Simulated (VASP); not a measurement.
A run of VASP 6.6.1 is set up as follows.

POSCAR

```
CdI2
1.0
    2.1252724251      1.2270266067      6.4793882750
   -2.1252724251      1.2270266067      6.4793882750
    0.0000000000     -2.4540532135      6.4793882750
Cd I
1 2
Direct
    0.0000000000      0.0000000000      0.0000000000
    0.2468262271      0.2468262271      0.2468262271
    0.7531737729      0.7531737729      0.7531737729
```

File INCAR.step1:

```
SYSTEM = CdI2
PREC     = Accurate       ! precision mode
ENCUT    = 520            ! plane-wave cutoff, eV
ISMEAR   = 0              ! smearing method
SIGMA    = 0.01           ! smearing width, eV
LREAL    = .False.        ! projectors in reciprocal space
LASPH    = .True.         ! aspherical terms in the spheres
NELM     = 100            ! most SCF steps
NBANDS   = 20             ! bands
GGA      = PE             ! functional
ALGO     = Normal         ! electronic algorithm
EDIFF    = 1E-4           ! SCF threshold, eV
LWAVE    = .True.         ! write WAVECAR
LCHARG   = .False.        ! write CHGCAR
```

INCAR.step2

```
SYSTEM = CdI2
PREC     = Accurate       ! precision mode
ENCUT    = 520            ! plane-wave cutoff, eV
EDIFF    = 1E-6           ! SCF threshold, eV
ISMEAR   = 0              ! smearing method
SIGMA    = 0.01           ! smearing width, eV
LREAL    = .False.        ! projectors in reciprocal space
LASPH    = .True.         ! aspherical terms in the spheres
NELM     = 100            ! most SCF steps
ALGO     = Normal         ! electronic algorithm
ISIF     = 2              ! what is computed and relaxed
LWAVE    = .False.        ! write WAVECAR
LCHARG   = .False.        ! write CHGCAR
METAGGA  = R2SCAN         ! meta-GGA
LMIXTAU  = .True.       
NBANDS   = 20             ! bands
ISTART   = 1
```

Contents of KPOINTS:

```
Automatic mesh
0
Gamma
  8 8 8
  0 0 0
```

Potentials or basis: VASP PAW PBE potentials, release 64 (Cd, I).

Command:

```bash
$ cat potpaw_PBE.64/Cd/POTCAR potpaw_PBE.64/I/POTCAR > POTCAR
$ cp INCAR.step1 INCAR
$ mpirun -np 1 vasp_std > vasp.out
$ cp INCAR.step2 INCAR
$ mpirun -np 1 vasp_std > vasp.out
```

Task: What does it give for the pressure?

Result: 2.3 GPa.

Task: Estimate the band gap on the k mesh.

Result: 2.21 eV (least direct gap 2.34 eV).

Stress tensor (GPa, compression positive):
```
1.91 0.00 0.00
0.00 1.91 0.00
0.00 0.00 3.18
```

Caveat: the cell differs from its parent crystal (uniaxial z strain -6.0%); the PAW data sets were made with another functional, which shifts forces and pressure a little; spin-orbit coupling is left out, which moves the levels of the heavy elements. A k mesh can miss the band edges.

Time and hardware: the r2SCAN single point behind this (3 atoms in its input) took 16 min of wall time on one MPI rank of Intel Xeon Platinum 8559C (Emerald Rapids). The host was shared with other jobs, which can slow a run.
